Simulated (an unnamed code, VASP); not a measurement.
Pt in VASP and in the unnamed code

```
Pt
1.0
     0.00000    1.94743    1.94743
     1.94743    0.00000    1.94743
     1.94743    1.94743    0.00000
Pt
1
Direct
  0.00000 0.00000 0.00000
```

Alike in both runs: task single point; functional LDA; k mesh 14 × 14 × 14; occupations fermi-dirac, width 0.01 eV; no spin polarisation.

```csv
,VASP,unnamed code
version,VASP 6.6.1,unnamed code
potentials or method,"VASP PAW LDA potentials, release 64 (Pt), cutoff 520 eV","plane waves (420 eV) with PAW, scalar-relativistic"
valence electrons in the cell,10,18
```

|  | VASP | unnamed code | unnamed code less VASP |
| --- | --- | --- | --- |
| pressure (GPa) | 0.3 | -0.5 | -0.75 |

LDA's correlation is that of Perdew and Zunger in VASP and of Perdew and Wang (1992) in the unnamed code. VASP's potentials hold 10 valence electrons a cell and the unnamed code's 18, so a difference there can come from the potentials and not from the codes.

Neither program's run includes spin-orbit coupling.

How long it took:

|  | VASP | unnamed code |
| --- | --- | --- |
| wall time | not given | 0.64 s |
| run on | 1 core | 2 threads |
| processor | Intel Xeon Platinum 8559C (Emerald Rapids) | Arm Neoverse V2 |
| launch command | `mpirun -np 1 vasp_std > vasp.out` | `dft run input.yaml --threads 2 --pin off --max-ram 5120MiB --backend cpu --events-out ev --progress --plain --runs-dir out` |

Each run was timed once on a host shared with other jobs, which can slow it. A run may also have computed things that aren't shown. The unnamed code was a development build. These times show the scale of the cost.
